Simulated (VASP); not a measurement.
Wanted: the native input for a VASP 6.6.1 run.

```
Task                   : relaxation of cell and atoms
Functional             : PBEsol
Potentials or basis    : VASP PAW PBE potentials, release 64 (W_sv, Se)
Cutoff                 : 600 eV
k mesh                 : 12 × 12 × 2
Occupations            : gaussian, width 0.02 eV
Spin                   : no spin polarisation
Target pressure        : 2 GPa
Dipole correction      : no
Further INCAR settings : ALGO = Normal; EDIFF = 1e-06; IBRION = 2; EDIFFG = -0.008; NSW = 70; ISIF = 3
```

The structure of WSe2 lies in POSCAR:

```
WSe2
1.0
    3.2502119292      0.0000000000      0.0000000000
   -1.6251059646      2.8147660984      0.0000000000
    0.0000000000      0.0000000000     13.1392457520
W Se
2 4
Direct
    0.6666666667      0.3333333333      0.7500000000
    0.3333333333      0.6666666667      0.2500000000
    0.3333333333      0.6666666667      0.8766071965
    0.6666666667      0.3333333333      0.3766071965
    0.3333333333      0.6666666667      0.6233928035
    0.6666666667      0.3333333333      0.1233928035
```

One way to write it, as run:

INCAR

```
PREC = Accurate
ENCUT = 600
EDIFF = 1E-6
ISMEAR = 0
SIGMA = 0.02
LREAL = F
LASPH = T
NELM = 100
ALGO = Normal
ISIF = 3
LWAVE = F
LCHARG = F
GGA = PS
IBRION = 2
NSW = 70
EDIFFG = -0.008
PSTRESS = 20.0
```

KPOINTS

```
regular mesh
0
Gamma
  12 12 2
```

Potentials or basis: VASP PAW PBE potentials, release 64 (W_sv, Se).

Run with:

```bash
$ cat potpaw_PBE.64/W_sv/POTCAR potpaw_PBE.64/Se/POTCAR > POTCAR
$ mpirun -np 1 vasp_std > vasp.out
```

It gave:

```yaml
Relaxed_volume: 19.40 Å³/atom
Relaxed_cell: a = 3.252 Å, b = 3.252 Å, c = 12.709 Å, α = 90.00°, β = 90.00°, γ = 120.00°
Space_group_after_relaxing_to_0.1_Å: P6_3/mmc (No. 194)
Energy_change_on_relaxing_the_run_minimises_the_enthalpy: +1.3 meV/atom
Ionic_steps: 15
Pressure_after_relaxing: 2.0 GPa
Largest_force_after_relaxing: 0.005 eV/Å
Band_gap_on_the_k_mesh: 0.83 eV (least direct gap 1.63 eV)
```

Caveat: the cell is relaxed towards a set pressure, so the run minimises the enthalpy, not the energy; the PAW data sets were made with another functional, which shifts forces and pressure a little; spin-orbit coupling is left out, which moves the levels of the heavy elements; this functional lacks dispersion, which binds layers or chains, so the pressure and a relaxed spacing across them are unreliable.

Wall time 38 min on 1 thread of Oxide Virtual Turin-like Processor (shared host), peak memory 0.35 GiB.
